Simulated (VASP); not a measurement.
# MgO (Fm-3m) in VASP: a series of runs

Runs on MgO. Level: PBE. Tasks: single point.

Program: VASP 6.6.1. These are calculated values, not measurements. Logs are shortened: lines on timing, memory, paths and dates and some standing lists are left out, and cuts for length are marked.

## 1. The cell of the first run

Symmetry: Fm-3m, No. 225, cubic system. Conventional cell: a = 4.254 Å, b = 4.254 Å, c = 4.254 Å, α = 90.00°, β = 90.00°, γ = 90.00°. Mg (site symmetry m-3m) has 6 O at 2.13 Å within 2.8 Å. O (site symmetry m-3m) has 6 Mg at 2.13 Å within 2.8 Å.

## 2. Single point, PBE

File INCAR:

```
SYSTEM = MgO
PREC     = Accurate       ! precision mode
ENCUT    = 600            ! plane-wave cutoff, eV
EDIFF    = 1E-6           ! SCF threshold, eV
ISMEAR   = 0              ! smearing method
SIGMA    = 0.01           ! smearing width, eV
LREAL    = .False.        ! projectors in reciprocal space
LASPH    = .True.         ! aspherical terms in the spheres
NELM     = 120            ! most SCF steps
ALGO     = Normal         ! electronic algorithm
ISIF     = 2              ! what is computed and relaxed
LWAVE    = .False.        ! write WAVECAR
LCHARG   = .False.        ! write CHGCAR
GGA      = PE             ! functional
NBANDS   = 11             ! bands
GGA_COMPAT= .False.
```

File KPOINTS:

```
Automatic mesh
0
Gamma
  8 8 8
  0 0 0
```

File POSCAR:

```
MgO
1.0
    0.0000000000      2.1268522608      2.1268522608
    2.1268522608      0.0000000000      2.1268522608
    2.1268522608      2.1268522608      0.0000000000
Mg O
1 1
Direct
    0.0000000000      0.0000000000      0.0000000000
    0.5000000000      0.5000000000      0.5000000000
```

Potentials or basis: VASP PAW PBE potentials, release 64 (Mg, O).

Launch:

```sh
$ cat potpaw_PBE.64/Mg/POTCAR potpaw_PBE.64/O/POTCAR > POTCAR
$ mpirun -np 1 vasp_std > vasp.out
```

OUTCAR:

```text
SYSTEM = MgO
   PREC = Accurate
   ENCUT = 600
   EDIFF = 1E-6
   ISMEAR = 0
   LREAL = .False.
   LASPH = .True.
   NELM = 120
   ISIF = 2
   GGA = PE

 ion  position               nearest neighbor table
   1  0.000  0.000  0.000-   2 2.13   2 2.13   2 2.13   2 2.13   2 2.13   2 2.13
   2  0.500  0.500  0.500-   1 2.13   1 2.13   1 2.13   1 2.13   1 2.13   1 2.13

  LATTYP: Found a face centered cubic cell.
 ALAT       =     4.2537045216

  Lattice vectors:

 A1 = (   0.0000000000,   2.1268522608,   2.1268522608)
 A2 = (   2.1268522608,   0.0000000000,   2.1268522608)
 A3 = (   2.1268522608,   2.1268522608,   0.0000000000)

Analysis of symmetry for initial positions (statically):
=====================================================================
 Subroutine PRICEL returns:
 Original cell was already a primitive cell.

 Routine SETGRP: Setting up the symmetry group for a
 face centered cubic supercell.

 Subroutine GETGRP returns: Found 48 space group operations
 (whereof 48 operations were pure point group operations)
 out of a pool of 48 trial point group operations.

The static configuration has the point symmetry O_h .

Analysis of symmetry for dynamics (positions and initial velocities):
=====================================================================
 Subroutine PRICEL returns:
 Original cell was already a primitive cell.

 Routine SETGRP: Setting up the symmetry group for a
 face centered cubic supercell.

 Subroutine GETGRP returns: Found 48 space group operations
 (whereof 48 operations were pure point group operations)
 out of a pool of 48 trial point group operations.

The dynamic configuration has the point symmetry O_h .

 Subroutine INISYM returns: Found 48 space group operations
 (whereof 48 operations are pure point group operations),
 and found     1 'primitive' translations

----------------------------------------------------------------------------------------

                                     Primitive cell

  volume of cell :      19.2416

  direct lattice vectors                    reciprocal lattice vectors
     0.000000000  2.126852261  2.126852261    -0.235089202  0.235089202  0.235089202
     2.126852261  0.000000000  2.126852261     0.235089202 -0.235089202  0.235089202
     2.126852261  2.126852261  0.000000000     0.235089202  0.235089202 -0.235089202

  length of vectors
     3.007823312  3.007823312  3.007823312     0.407186442  0.407186442  0.407186442

  position of ions in fractional coordinates (direct lattice)
     0.000000000  0.000000000  0.000000000
     0.500000000  0.500000000  0.500000000

  ion indices of the primitive-cell ions
   primitive index   ion index
                 1           1
                 2           2

----------------------------------------------------------------------------------------

 KPOINTS: Automatic mesh

Automatic generation of k-mesh.
 Grid dimensions read from file:
 generate k-points for:    8    8    8

 Generating k-lattice:

  Cartesian coordinates                     Fractional coordinates (reciprocal lattice)
    -0.029386150  0.029386150  0.029386150     0.125000000  0.000000000  0.000000000
     0.029386150 -0.029386150  0.029386150     0.000000000  0.125000000  0.000000000
     0.029386150  0.029386150 -0.029386150     0.000000000  0.000000000  0.125000000

  Length of vectors
     0.050898305  0.050898305  0.050898305

  Shift w.r.t. Gamma in fractional coordinates (k-lattice)
     0.000000000  0.000000000  0.000000000

 Subroutine IBZKPT returns following result:
 ===========================================

 Found     29 irreducible k-points:

 Following reciprocal coordinates:
            Coordinates               Weight
  0.000000  0.000000  0.000000      1.000000
  0.125000  0.000000  0.000000      8.000000
  0.250000  0.000000  0.000000      8.000000
  0.375000  0.000000  0.000000      8.000000
  0.500000  0.000000  0.000000      4.000000
  0.125000  0.125000  0.000000      6.000000
[... 16 lines left out ...]
  0.500000  0.250000  0.125000     48.000000
 -0.375000  0.250000  0.125000     24.000000
 [... further k-points ...]
   k-points           NKPTS =     29   k-points in BZ     NKDIM =     29   number of bands    NBANDS=     11
   number of dos      NEDOS =    301   number of ions     NIONS =      2
   total plane-waves  NPLWV =  13824
   dimension x,y,z NGX =    24 NGY =   24 NGZ =   24
   dimension x,y,z NGXF=    48 NGYF=   48 NGZF=   48
   ions per type =               1   1
   NGX,Y,Z   is equivalent  to a cutoff of  13.27, 13.27, 13.27 a.u.
   NGXF,Y,Z  is equivalent  to a cutoff of  26.53, 26.53, 26.53 a.u.
 SYSTEM =  MgO
   PREC   = accura    normal or accurate (medium, high low for compatibility)
   ISTART =      0    job   : 0-new  1-cont  2-samecut
   ICHARG =      2    charge: 1-file 2-atom 10-const
   ISPIN  =      1    spin polarized calculation?
   LNONCOLLINEAR =      F non collinear calculations
[... 63 lines left out ...]
      3       2.9671      2.00000
      4       2.9671      2.00000
      5       7.4125      0.00000
      6      18.6013      0.00000
      7      18.6013      0.00000
      8      18.6013      0.00000
      9      22.4390      0.00000
     10      24.1814      0.00000
     11      24.1814      0.00000

 k-point     2 :       0.1250    0.0000    0.0000
  band No.  band energies     occupation
      1     -13.9921      2.00000
      2       2.0235      2.00000
      3       2.8694      2.00000
      4       2.8694      2.00000
      5       8.3304      0.00000
      6      16.9307      0.00000
      7      18.9422      0.00000
      8      18.9422      0.00000
      9      23.1641      0.00000
     10      23.1641      0.00000
     11      24.4966      0.00000

 k-point     3 :       0.2500    0.0000    0.0000
  band No.  band energies     occupation
      1     -13.5909      2.00000
      2       0.3638      2.00000
      3       2.6438      2.00000
      4       2.6438      2.00000
      5       9.7887      0.00000
      6      15.3541      0.00000
      7      19.3765      0.00000
      8      19.3765      0.00000
      9      22.7790      0.00000
     10      22.7790      0.00000
     11      24.4756      0.00000

 k-point     4 :       0.3750    0.0000    0.0000
  band No.  band energies     occupation
      1     -13.1411      2.00000
      2      -0.9940      2.00000
      3       2.4313      2.00000
      4       2.4313      2.00000
      5      10.5555      0.00000
      6      15.0620      0.00000
      7      19.1557      0.00000
      8      19.1557      0.00000
      9      23.7115      0.00000
     10      24.0763      0.00000
     11      24.0763      0.00000

 k-point     5 :       0.5000    0.0000    0.0000
  band No.  band energies     occupation
      1     -12.9364      2.00000
      2      -1.5213      2.00000
      3       2.3466      2.00000
      4       2.3466      2.00000
      5      10.6790      0.00000
      6      15.2383      0.00000
      7      18.9768      0.00000
      8      18.9768      0.00000
      9      23.4187      0.00000
     10      25.0969      0.00000
     11      25.0969      0.00000
[... 211 lines left out ...]
 k-point    21 :       0.5000    0.5000    0.0000
  band No.  band energies     occupation
      1     -12.6886      2.00000
      2      -0.9967      2.00000
      3       1.6600      2.00000
      4       1.6600      2.00000
      5      12.0516      0.00000
      6      12.6201      0.00000
      7      15.7546      0.00000
      8      21.4931      0.00000
      9      21.4931      0.00000
     10      27.7088      0.00000
     11      29.4256      0.00000

 k-point    22 :       0.3750    0.2500    0.1250
  band No.  band energies     occupation
      1     -13.3037      2.00000
      2       0.0208      2.00000
      3       1.8554      2.00000
      4       2.3788      2.00000
      5      11.1675      0.00000
      6      14.3315      0.00000
      7      17.7187      0.00000
      8      20.1692      0.00000
      9      20.8045      0.00000
     10      25.0601      0.00000
     11      28.2910      0.00000

 k-point    23 :       0.5000    0.2500    0.1250
  band No.  band energies     occupation
      1     -12.9496      2.00000
      2      -0.6401      2.00000
      3       1.2990      2.00000
      4       2.1355      2.00000
      5      12.2121      0.00000
      6      14.4146      0.00000
      7      16.5647      0.00000
      8      19.7532      0.00000
      9      22.3297      0.00000
     10      24.9922      0.00000
     11      28.5065      0.00000

 k-point    24 :      -0.3750    0.2500    0.1250
  band No.  band energies     occupation
      1     -12.7928      2.00000
      2      -0.9189      2.00000
      3       1.0979      2.00000
      4       2.0197      2.00000
      5      12.4316      0.00000
      6      14.8789      0.00000
      7      16.1500      0.00000
      8      19.5068      0.00000
      9      23.1479      0.00000
     10      24.6509      0.00000
     11      28.6572      0.00000

 [... further k-points ...]

------------------------ aborting loop because EDIFF is reached ----------------------------------------

  FORCE on cell =-STRESS in cart. coord.  units (eV):
  Direction    XX          YY          ZZ          XY          YZ          ZX
  --------------------------------------------------------------------------------------
  -------------------------------------------------------------------------------------
  Total       -0.1224641     -0.1224641     -0.1224641      0.0000000      0.0000000     -0.0000000
  in kB      -10.1971164    -10.1971164    -10.1971164      0.0000000      0.0000000     -0.0000000
  external PRESSURE =     -10.1971164 kB  Pullay stress =       0.0000000 kB

 VOLUME and BASIS-vectors are now :
 -----------------------------------------------------------------------------
  energy-cutoff  :      600.00
  volume of cell :       19.24
      direct lattice vectors                 reciprocal lattice vectors
     0.000000000  2.126852261  2.126852261    -0.235089202  0.235089202  0.235089202
     2.126852261  0.000000000  2.126852261     0.235089202 -0.235089202  0.235089202
     2.126852261  2.126852261  0.000000000     0.235089202  0.235089202 -0.235089202

 POSITION                                       TOTAL-FORCE (eV/Angst)
 -----------------------------------------------------------------------------------
      0.00000      0.00000      0.00000         0.000000      0.000000      0.000000
      2.12685      2.12685      2.12685        -0.000000     -0.000000      0.000000
 -----------------------------------------------------------------------------------
    total drift:                               -0.000000     -0.000000      0.000000

  FREE ENERGIE OF THE ION-ELECTRON SYSTEM (eV)
  ---------------------------------------------------
  free  energy   TOTEN  =       -11.9149130757 eV

  energy  without entropy=      -11.9149130757  energy(sigma->0) =      -11.91491308
```

Wall time 3.7 s (1 thread of Intel Xeon Platinum 8488C (Sapphire Rapids), shared host); peak memory 0.14 GiB.

What came out:

```
Free energy            : -11.9149 eV
Pressure               : -1.0 GPa
Band gap on the k mesh : 4.45 eV
```

Levels at points of the mesh, in eV from the valence-band top:
```csv
k point,band 1,band 2,band 3,band 4,band 5,band 6,band 7,band 8
"(0.00, 0.00, 0.00)",-17.11,0.00,0.00,0.00,4.45,15.63,15.63,15.63
"(0.50, 0.00, 0.00)",-15.90,-4.49,-0.62,-0.62,7.71,12.27,16.01,16.01
"(0.50, 0.50, 0.00)",-15.66,-3.96,-1.31,-1.31,9.08,9.65,12.79,18.53
```

## 3. Single point, PBE (9.04 Å³/atom)

This run uses another cell than the first one, of 9.04 Å³/atom.

File INCAR:

```
PREC = Accurate ; ENCUT = 600
EDIFF = 1E-6 ; ISMEAR = 0
SIGMA = 0.01 ; LREAL = F
LASPH = T ; NELM = 120
ALGO = Normal ; ISIF = 2
LWAVE = F ; LCHARG = F
GGA = PE ; NBANDS = 11
GGA_COMPAT = F
```

File KPOINTS:

```
regular mesh
0
Gamma
  8 8 8
```

File POSCAR:

```
MgO
1.0
    0.0000000000      2.0834349300      2.0834349300
    2.0834349300      0.0000000000      2.0834349300
    2.0834349300      2.0834349300      0.0000000000
Mg O
1 1
Direct
    0.0000000000      0.0000000000      0.0000000000
    0.5000000000      0.5000000000      0.5000000000
```

Potentials or basis: VASP PAW PBE potentials, release 64 (Mg, O).

Launch:

```sh
$ cat potpaw_PBE.64/Mg/POTCAR potpaw_PBE.64/O/POTCAR > POTCAR
$ mpirun -np 1 vasp_std > vasp.out
```

Wall time 4 s (1 thread of Intel Xeon Platinum 8488C (Sapphire Rapids), shared host); peak memory 0.14 GiB.

Results (log left out):

```yaml
Free_energy: -11.8831 eV
Pressure: 9.5 GPa
Band_gap_on_the_k_mesh: 5.05 eV
```

Levels at points of the mesh, in eV from the valence-band top:
```
           k point  band 1  band 2  band 3  band 4  band 5  band 6  band 7  band 8  band 9
(0.00, 0.00, 0.00)  -17.43    0.00    0.00    0.00    5.05   15.99   15.99   15.99   19.99
(0.50, 0.00, 0.00)  -16.06   -4.76   -0.69   -0.69    8.11   12.98   16.65   16.65   21.39
(0.50, 0.50, 0.00)  -15.80   -4.22   -1.39   -1.39    9.16   10.33   13.45   19.47   19.47
```

Caveat: the cell stands under pressure.

## 4. Single point, PBE (9.33 Å³/atom)

This run uses another cell than the first one, of 9.33 Å³/atom.

File INCAR:

```
SYSTEM = MgO
ALGO = Normal ; EDIFF = 1E-6
ENCUT = 600 ; GGA = PE
GGA_COMPAT = .FALSE. ; ISIF = 2
ISMEAR = 0 ; LASPH = .TRUE.
LCHARG = .FALSE. ; LREAL = .FALSE.
LWAVE = .FALSE. ; NBANDS = 11
NELM = 120 ; PREC = Accurate
SIGMA = 0.01
```

File KPOINTS:

```
k-points
0
G
  8 8 8
  0 0 0
```

File POSCAR:

```
MgO
1.0
    0.0000000000      2.1053674358      2.1053674358
    2.1053674358      0.0000000000      2.1053674358
    2.1053674358      2.1053674358      0.0000000000
Mg O
1 1
Direct
    0.0000000000      0.0000000000      0.0000000000
    0.5000000000      0.5000000000      0.5000000000
```

Launch:

```sh
$ cat potpaw_PBE.64/Mg/POTCAR potpaw_PBE.64/O/POTCAR > POTCAR
$ mpirun -np 1 vasp_std > vasp.out
```

Run time: 4.2 s. Hardware: 1 thread of Intel Xeon Platinum 8488C (Sapphire Rapids), shared host; peak memory 0.14 GiB.

It converged, with:

| Property | Result |
| --- | --- |
| Free energy | -11.9085 eV |
| Pressure | 3.9 GPa |
| Band gap on the k mesh | 4.74 eV |

Levels at points of the mesh, in eV from the valence-band top:
| k point | band 2 | band 3 | band 4 | band 5 | band 6 | band 7 |
| --- | --- | --- | --- | --- | --- | --- |
| (0.00, 0.00, 0.00) | 0.00 | 0.00 | 0.00 | 4.74 | 15.81 | 15.81 |
| (0.50, 0.00, 0.00) | -4.62 | -0.65 | -0.65 | 7.90 | 12.62 | 16.32 |
| (0.50, 0.50, 0.00) | -4.09 | -1.35 | -1.35 | 9.12 | 9.98 | 13.11 |

Caveat: the cell stands under pressure.

## 5. Single point, PBE (9.91 Å³/atom)

This run uses another cell than the first one, of 9.91 Å³/atom.

File INCAR:

```
ALGO = Normal ; EDIFF = 1E-6
ENCUT = 600 ; GGA = PE
GGA_COMPAT = F ; ISIF = 2
ISMEAR = 0 ; LASPH = T
LCHARG = T ; LELF = T
LREAL = F ; LVHAR = T
LWAVE = F ; NBANDS = 11
NELM = 120 ; PREC = Accurate
SIGMA = 0.01
```

File KPOINTS:

```
k-points
0
Gamma
  8 8 8
```

File POSCAR:

```
MgO
1.0
    0.0000000000      2.1479115736      2.1479115736
    2.1479115736      0.0000000000      2.1479115736
    2.1479115736      2.1479115736      0.0000000000
Mg O
1 1
Direct
    0.0000000000      0.0000000000      0.0000000000
    0.5000000000      0.5000000000      0.5000000000
```

Launch:

```sh
$ cat potpaw_PBE.64/Mg/POTCAR potpaw_PBE.64/O/POTCAR > POTCAR
$ mpirun -np 1 vasp_std > vasp.out
```

Wall time 4 s (1 thread of Intel Xeon Platinum 8488C (Sapphire Rapids), shared host); peak memory 0.14 GiB.

The run converged. Its results:

| Property | Result |
| --- | --- |
| Free energy | -11.9051 eV |
| Pressure | -5.2 GPa |
| Band gap on the k mesh | 4.17 eV |

Levels at points of the mesh, in eV from the valence-band top:
| k point | band 1 | band 2 | band 3 | band 4 | band 5 | band 6 | band 7 | band 8 |
| --- | --- | --- | --- | --- | --- | --- | --- | --- |
| (0.00, 0.00, 0.00) | -16.97 | 0.00 | 0.00 | 0.00 | 4.17 | 15.47 | 15.47 | 15.47 |
| (0.50, 0.00, 0.00) | -15.83 | -4.36 | -0.59 | -0.59 | 7.53 | 11.94 | 15.71 | 15.71 |
| (0.50, 0.50, 0.00) | -15.59 | -3.85 | -1.27 | -1.27 | 9.04 | 9.34 | 12.48 | 18.09 |

Caveat: the cell stands under tension.

## 6. Single point, PBE (10.20 Å³/atom)

This run uses another cell than the first one, of 10.20 Å³/atom.

File INCAR:

```
ALGO = Normal
EDIFF = 1E-6
ENCUT = 600
GGA = PE
GGA_COMPAT = False
ISIF = 2
ISMEAR = 0
LASPH = True
LCHARG = False
LREAL = False
LWAVE = False
NBANDS = 11
NELM = 120
PREC = Accurate
SIGMA = 0.01
```

KPOINTS is that of step 5.

File POSCAR:

```
MgO
1.0
    0.0000000000      2.1685658366      2.1685658366
    2.1685658366      0.0000000000      2.1685658366
    2.1685658366      2.1685658366      0.0000000000
Mg O
1 1
Direct
    0.0000000000      0.0000000000      0.0000000000
    0.5000000000      0.5000000000      0.5000000000
```

Potentials or basis: VASP PAW PBE potentials, release 64 (Mg, O).

Launch:

```sh
$ cat potpaw_PBE.64/Mg/POTCAR potpaw_PBE.64/O/POTCAR > POTCAR
$ mpirun -np 1 vasp_std > vasp.out
```

It took 6.8 s on 1 thread of Intel Xeon Platinum 8488C (Sapphire Rapids), shared host; peak memory 0.15 GiB.

The run converged. Its results:

```yaml
Free_energy: -11.8814 eV
Pressure: -8.7 GPa
Band_gap_on_the_k_mesh: 3.92 eV
```

Levels at points of the mesh, in eV from the valence-band top:
```tsv
k point	band 2	band 3	band 4	band 5	band 6	band 7
(0.00, 0.00, 0.00)	0.00	0.00	0.00	3.92	15.30	15.30
(0.50, 0.00, 0.00)	-4.25	-0.56	-0.56	7.35	11.62	15.42
(0.50, 0.50, 0.00)	-3.73	-1.23	-1.23	9.00	9.05	12.19
```

Caveat: the cell stands under tension. PBE gaps usually lie below the measured ones, often by a third to a half.

## 7. The runs side by side

| cell | gap on the mesh (eV) | pressure (GPa) |
| --- | --- | --- |
| a = 3.008 Å, angles 60.0°, 2 atoms | 4.45 | -1.0 |
| a = 2.946 Å, angles 60.0°, 2 atoms | 5.05 | 9.5 |
| a = 2.977 Å, angles 60.0°, 2 atoms | 4.74 | 3.9 |
| a = 3.038 Å, angles 60.0°, 2 atoms | 4.17 | -5.2 |
| a = 3.067 Å, angles 60.0°, 2 atoms | 3.92 | -8.7 |

Alike in all rows: task single point; level PBE; potentials or basis VASP PAW PBE potentials, release 64 (Mg, O); no spin polarisation; k mesh 8 × 8 × 8; cutoff (eV) 600; smearing gaussian 0.01 eV.

Caveats: the cell stands under pressure (at least some runs); the cell stands under tension (at least some runs).

Absolute energies hang on the potentials; compare differences alone.
